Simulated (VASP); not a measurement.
# NbSnSe4 (F-43m) in VASP: notebook, part 2 of 3

VASP 6.6.1. Earlier steps stand in the parts before.

**3. Relaxation of cell and atoms, PBE**

This run uses another cell than the first one, of 24.41 Å³/atom.

File INCAR:

```
PREC = Accurate
ENCUT = 500
EDIFF = 1E-7
ISMEAR = 0
SIGMA = 0.15
LREAL = False
LASPH = True
NELM = 120
ALGO = Normal
ISIF = 3
LWAVE = False
LCHARG = False
GGA = PE
IBRION = 2
NSW = 36
EDIFFG = -0.08
GGA_COMPAT = False
NELMIN = 4
```

File KPOINTS:

```
regular mesh
0
Gamma
  3 3 3
```

File POSCAR:

```
NbSnSe4
1.0
    0.0000000000      4.1839123300      4.1839123300
    4.1839123300      0.0000000000      4.1839123300
    4.1839123300      4.1839123300      0.0000000000
Nb Sn Se
1 1 4
Direct
    0.5000000000      0.5000000000      0.5000000000
    0.2500000000      0.2500000000      0.2500000000
    0.8741550000      0.8741550000      0.3775349900
    0.3775349900      0.8741550000      0.8741550000
    0.8741550000      0.8741550000      0.8741550000
    0.8741550000      0.3775349900      0.8741550000
```

Potentials or basis: VASP PAW PBE potentials, release 64 (Nb_sv, Sn_d, Se).

Run with:

```console
cat potpaw_PBE.64/Nb_sv/POTCAR potpaw_PBE.64/Sn_d/POTCAR potpaw_PBE.64/Se/POTCAR > POTCAR
mpirun -np 1 vasp_std > vasp.out
```

OUTCAR:

```text
PREC = Accurate
   ENCUT = 500
   EDIFF = 1E-7
   ISMEAR = 0
   LREAL = False
   LASPH = True
   NELM = 120
   ISIF = 3
   GGA = PE
   IBRION = 2
   NSW = 36
   EDIFFG = -0.08
   NELMIN = 4

 ion  position               nearest neighbor table
   1  0.500  0.500  0.500-
   2  0.250  0.250  0.250-
   3  0.874  0.874  0.378-
   4  0.378  0.874  0.874-
   5  0.874  0.874  0.874-
   6  0.874  0.378  0.874-

  LATTYP: Found a face centered cubic cell.
 ALAT       =     8.3678246600

  Lattice vectors:

 A1 = (   0.0000000000,   4.1839123300,   4.1839123300)
 A2 = (   4.1839123300,   0.0000000000,   4.1839123300)
 A3 = (   4.1839123300,   4.1839123300,   0.0000000000)

Analysis of symmetry for initial positions (statically):
=====================================================================
 Subroutine PRICEL returns:
 Original cell was already a primitive cell.

 Routine SETGRP: Setting up the symmetry group for a
 face centered cubic supercell.

 Subroutine GETGRP returns: Found 24 space group operations
 (whereof 24 operations were pure point group operations)
 out of a pool of 48 trial point group operations.

The static configuration has the point symmetry T_d .

Analysis of symmetry for dynamics (positions and initial velocities):
=====================================================================
 Subroutine PRICEL returns:
 Original cell was already a primitive cell.

 Routine SETGRP: Setting up the symmetry group for a
 face centered cubic supercell.

 Subroutine GETGRP returns: Found 24 space group operations
 (whereof 24 operations were pure point group operations)
 out of a pool of 48 trial point group operations.

The dynamic configuration has the point symmetry T_d .

 Subroutine INISYM returns: Found 24 space group operations
 (whereof 24 operations are pure point group operations),
 and found     1 'primitive' translations

----------------------------------------------------------------------------------------

                                     Primitive cell

  volume of cell :     146.4798

  direct lattice vectors                    reciprocal lattice vectors
     0.000000000  4.183912330  4.183912330    -0.119505372  0.119505372  0.119505372
     4.183912330  0.000000000  4.183912330     0.119505372 -0.119505372  0.119505372
     4.183912330  4.183912330  0.000000000     0.119505372  0.119505372 -0.119505372

  length of vectors
     5.916945561  5.916945561  5.916945561     0.206989376  0.206989376  0.206989376

  position of ions in fractional coordinates (direct lattice)
     0.500000000  0.500000000  0.500000000
     0.250000000  0.250000000  0.250000000
     0.874155000  0.874155000  0.377534990
     0.377534990  0.874155000  0.874155000
     0.874155000  0.874155000  0.874155000
     0.874155000  0.377534990  0.874155000

  ion indices of the primitive-cell ions
   primitive index   ion index
                 1           1
                 2           2
                 3           3
                 4           4
                 5           5
                 6           6

----------------------------------------------------------------------------------------

 KPOINTS: regular mesh

Automatic generation of k-mesh.
 Grid dimensions read from file:
 generate k-points for:    3    3    3

 Generating k-lattice:

  Cartesian coordinates                     Fractional coordinates (reciprocal lattice)
    -0.039835124  0.039835124  0.039835124     0.333333333  0.000000000  0.000000000
     0.039835124 -0.039835124  0.039835124     0.000000000  0.333333333  0.000000000
     0.039835124  0.039835124 -0.039835124     0.000000000  0.000000000  0.333333333

  Length of vectors
     0.068996459  0.068996459  0.068996459

  Shift w.r.t. Gamma in fractional coordinates (k-lattice)
     0.000000000  0.000000000  0.000000000

 Subroutine IBZKPT returns following result:
 ===========================================

 Found      4 irreducible k-points:

 Following reciprocal coordinates:
            Coordinates               Weight
  0.000000  0.000000  0.000000      1.000000
  0.333333  0.000000  0.000000      8.000000
  0.333333  0.333333  0.000000      6.000000
 -0.333333  0.333333  0.000000     12.000000
   k-points           NKPTS =      4   k-points in BZ     NKDIM =      4   number of bands    NBANDS=     30
   number of dos      NEDOS =    301   number of ions     NIONS =      6
   total plane-waves  NPLWV = 110592
   dimension x,y,z NGX =    48 NGY =   48 NGZ =   48
   dimension x,y,z NGXF=    96 NGYF=   96 NGZF=   96
   ions per type =               1   1   4
   NGX,Y,Z   is equivalent  to a cutoff of  13.49, 13.49, 13.49 a.u.
   NGXF,Y,Z  is equivalent  to a cutoff of  26.97, 26.97, 26.97 a.u.
 SYSTEM =  unknown system
   PREC   = accura    normal or accurate (medium, high low for compatibility)
   ISTART =      0    job   : 0-new  1-cont  2-samecut
   ICHARG =      2    charge: 1-file 2-atom 10-const
   ISPIN  =      1    spin polarized calculation?
   LNONCOLLINEAR =      F non collinear calculations
   LSORBIT =      F    spin-orbit coupling
   LASPH  =      T    aspherical Exc in radial PAW
   ENCUT  =  500.0 eV  36.75 Ry    6.06 a.u.  10.79 10.79 10.79*2*pi/ulx,y,z
   NELM   =    120;   NELMIN=  4; NELMDL= -5     # of ELM steps
   EDIFF  = 0.1E-06   stopping-criterion for ELM
   LREAL  =      F    real-space projection
   EDIFFG = -.8E-01   stopping-criterion for IOM
   NSW    =     36    number of steps for IOM
   IBRION =      2    ionic relax: 0-MD 1-quasi-New 2-CG
   NFREE  =      1    steps in history (QN), initial steepest desc. (CG)
   ISIF   =      3    stress and relaxation
   ISYM   =      2    0-nonsym 1-usesym 2-fastsym
   POTIM  = 0.5000    time-step for ionic-motion
   TEBEG  =    0.0;   TEEND  =   0.0 temperature during run
   PSTRESS=    0.0 pullay stress
   NELECT =      51.0000    total number of electrons
   NUPDOWN=      -1.0000    fix difference up-down
   EMIN   =  10.00;   EMAX   =-10.00  energy-range for DOS
   EFERMI =   0.00;   METHOD = LEGACY
   ISMEAR =     0;   SIGMA  =   0.15  broadening in eV -4-tet -1-fermi 0-gaus
   EFERMI_NEDOS =   21; number of points for ismear=-14 and -15
   IALGO  =     38    algorithm
   IMIX   =      4    mixing-type and parameters
     AMIX     =   0.40;   BMIX     =  1.00
     AMIX_MAG =   1.60;   BMIX_MAG =  1.00
  volume/ion in A,a.u.               =      24.41       164.75
  Fermi-wavevector in a.u.,A,eV,Ry     =   1.151699  2.176395 18.046911  1.326411
  Thomas-Fermi vector in A             =   2.288355
   LORBIT       =      0    0 simple, 1 ext, 2 COOP (PROOUT), +10 PAW based schemes
   GGA     = PE    functional components
   LHFCALC =     F    Hartree Fock is set to
   AEXX    =    0.0000 exact exchange contribution
   IVDW    =     0    specifies the selected vdW correction
   LEPSILON=     F    determine dielectric tensor
   LRPA    =     F    only Hartree local field effects (RPA)
 conjugate gradient relaxation of ions
 non-spin polarized calculation
 Gauss-broadening in eV      SIGMA  =   0.15
  energy-cutoff  :      500.00
  volume of cell :      146.48
 maximum number of plane-waves:      3723
 NGX is ok and might be reduce to    48
   NGX = 21   NGY = 21   NGZ = 21

--------------------------------------- Ionic step        1  -------------------------------------------

 number of electron      50.9999998 magnetization

 Free energy of the ion-electron system (eV)
  ---------------------------------------------------
  ext. energy  EPLUGINS =         0.00000000
  ---------------------------------------------------
  free energy    TOTEN  =       -23.39960935 eV

  energy without entropy =      -23.28175714  energy(sigma->0) =      -23.34068324

------------------------ aborting loop because EDIFF is reached ----------------------------------------

  FORCE on cell =-STRESS in cart. coord.  units (eV):
  Direction    XX          YY          ZZ          XY          YZ          ZX
  --------------------------------------------------------------------------------------
  -------------------------------------------------------------------------------------
  Total       -6.3619258     -6.3619258     -6.3619258      0.0000000      0.0000000      0.0000000
  in kB      -69.5859337    -69.5859337    -69.5859337      0.0000000      0.0000000      0.0000000
  external PRESSURE =     -69.5859337 kB  Pullay stress =       0.0000000 kB
[... 65 lines left out ...]
  energy  without entropy=      -23.7204830262  energy(sigma->0) =      -23.77135039

--------------------------------------- Ionic step        3  -------------------------------------------

 number of electron      50.9999999 magnetization

 Free energy of the ion-electron system (eV)
  ---------------------------------------------------
  ext. energy  EPLUGINS =         0.00000000
  ---------------------------------------------------
  free energy    TOTEN  =       -23.84264941 eV

  energy without entropy =      -23.73856825  energy(sigma->0) =      -23.79060883

 E-fermi :   7.2524     XC(G=0): -10.7506

 val. band max:        7.1548552805   @ k =  -0.3333   0.3333   0.0000
 cond. band min:       7.3218116135   @ k =  -0.3333   0.3333   0.0000
 fundamental gap:      0.1669563330
 Fermi energy:         7.2523738861

 k-point     1 :       0.0000    0.0000    0.0000
  band No.  band energies     occupation
      1     -48.7804      2.00000
      2     -24.7809      2.00000
      3     -24.7809      2.00000
      4     -24.7809      2.00000
      5     -14.3527      2.00000
      6     -14.3527      2.00000
[... 154 lines left out ...]
  FREE ENERGIE OF THE ION-ELECTRON SYSTEM (eV)
  ---------------------------------------------------
  free  energy   TOTEN  =       -23.8426494083 eV

  energy  without entropy=      -23.7385682509  energy(sigma->0) =      -23.79060883

 reached required accuracy - stopping structural energy minimisation
```

It took 1.8 min on 1 thread of Intel Xeon Platinum 8488C (Sapphire Rapids), shared host; peak memory 0.33 GiB.

What came out:

| Property | Result |
| --- | --- |
| Free energy | -23.8426 eV |
| Relaxed volume | 21.40 Å³/atom |
| Relaxed cell | a = 5.663 Å, b = 5.663 Å, c = 5.663 Å, α = 60.00°, β = 60.00°, γ = 60.00° |
| Space group after relaxing (to 0.1 Å) | F-43m (No. 216) |
| Energy gained by relaxing | 73.8 meV/atom |
| Ionic steps | 3 |
| Pressure after relaxing | 0.0 GPa |
| Largest force after relaxing | 0.063 eV/Å |
| Band gap on the k mesh | zero (an odd number of electrons rules out a gap without spin polarisation) |

Forces in eV/Å, atoms in the order of the input:
```
Nb   0.000  0.000  0.000
Sn   0.000  0.000  0.000
Se  -0.037 -0.037  0.037
Se   0.037 -0.037 -0.037
Se   0.037  0.037  0.037
Se  -0.037  0.037 -0.037
```

The path:
```tsv
step	energy change (eV)	largest force (eV/Å)	pressure (GPa)	volume (Å³)
1	0.0000	0.0252	-6.96	146.48
2	-0.4226	0.0695	2.02	125.13
3	-0.4430	0.0632	0.03	128.43
```

Final structure:
```
CELL_PARAMETERS angstrom
0.00000 4.00446 4.00446
4.00446 0.00000 4.00446
4.00446 4.00446 0.00000
ATOMIC_POSITIONS crystal
Nb 0.50000 0.50000 0.50000
Sn 0.25000 0.25000 0.25000
Se 0.87422 0.87422 0.37733
Se 0.37733 0.87422 0.87422
Se 0.87422 0.87422 0.87422
Se 0.87422 0.37733 0.87422
```

Levels at points of the mesh, in eV from the Fermi level:
```tsv
k point	band 23	band 24	band 25	band 26	band 27	band 28
(0.00, 0.00, 0.00)	-0.79	1.09	1.09	1.12	1.12	1.12
```

Caveat: the k points lie up to 0.45 Å⁻¹ apart in the final cell, too coarse for converged energies and pressures of a metal; spin-orbit coupling is left out, which moves the levels of the heavy elements; the relaxation stopped at a loose force limit of 0.08 eV/Å, so its end isn't a converged minimum.

**4. Relaxation of cell and atoms, PBE**

This run uses another cell than the first one, of 24.62 Å³/atom.

File INCAR:

```
  PREC = Accurate
  ENCUT = 500
  EDIFF = 1E-7
  ISMEAR = 0
  SIGMA = 0.15
  LREAL = F
  LASPH = T
  NELM = 120
  ALGO = Normal
  ISIF = 3
  LWAVE = F
  LCHARG = F
  GGA = PE
  IBRION = 2
  NSW = 36
  EDIFFG = -0.08
  GGA_COMPAT = F
  NELMIN = 4
```

File KPOINTS:

```
Automatic mesh
0
Gamma
  3 3 3
```

File POSCAR:

```
NbSnSe4
1.0
    0.0000000000      4.1959228400      4.1959228400
    4.1959228400      0.0000000000      4.1959228400
    4.1959228400      4.1959228400      0.0000000000
Nb Sn Se
1 1 4
Direct
    0.0000000000      0.0000000000      0.0000000000
    0.2500000000      0.2500000000      0.2500000000
    0.1250000000      0.6250000000      0.6250000000
    0.6250000000      0.6250000000      0.6250000000
    0.6250000000      0.1250000000      0.6250000000
    0.6250000000      0.6250000000      0.1250000000
```

Run with:

```console
cat potpaw_PBE.64/Nb_sv/POTCAR potpaw_PBE.64/Sn_d/POTCAR potpaw_PBE.64/Se/POTCAR > POTCAR
mpirun -np 1 vasp_std > vasp.out
```

Wall time 1.7 min (1 thread of Intel Xeon Platinum 8488C (Sapphire Rapids), shared host); peak memory 0.34 GiB.

Results (log left out):

* Free energy: -23.8431 eV
* Relaxed volume: 21.40 Å³/atom
* Relaxed cell: a = 5.663 Å, b = 5.663 Å, c = 5.663 Å, α = 60.00°, β = 60.00°, γ = 60.00°
* Space group after relaxing (to 0.1 Å): F-43m (No. 216)
* Energy gained by relaxing: 83.4 meV/atom
* Ionic steps: 3
* Pressure after relaxing: 0.0 GPa
* Band gap on the k mesh: zero (an odd number of electrons rules out a gap without spin polarisation)

Step by step:
```
step  energy change (eV)  largest force (eV/Å)  pressure (GPa)  volume (Å³)
   1              0.0000                0.0691           -7.27       147.74
   2             -0.4800                0.0408            2.03       125.11
   3             -0.5005                0.0471            0.03       128.41
```

Final structure:
```cif
data_structure
_symmetry_space_group_name_H-M 'P 1'
_symmetry_Int_Tables_number 1
_cell_length_a 5.6629
_cell_length_b 5.6629
_cell_length_c 5.6629
_cell_angle_alpha 60.000
_cell_angle_beta 60.000
_cell_angle_gamma 60.000
_cell_volume 128.41
loop_
_atom_site_label
_atom_site_type_symbol
_atom_site_fract_x
_atom_site_fract_y
_atom_site_fract_z
_atom_site_occupancy
Nb1 Nb 0.00000 0.00000 0.00000 1
Sn1 Sn 0.25000 0.25000 0.25000 1
Se1 Se 0.12442 0.62519 0.62519 1
Se2 Se 0.62519 0.62519 0.62519 1
Se3 Se 0.62519 0.12442 0.62519 1
Se4 Se 0.62519 0.62519 0.12442 1
```

Levels at points of the mesh, in eV from the Fermi level:
```tsv
k point	band 23	band 24	band 25	band 26	band 27	band 28
(0.00, 0.00, 0.00)	-0.78	1.09	1.09	1.12	1.12	1.12
```

Caveat: the k points lie up to 0.45 Å⁻¹ apart in the final cell, too coarse for converged energies and pressures of a metal; spin-orbit coupling is left out, which moves the levels of the heavy elements.

(Continued in part 3 of 3.)
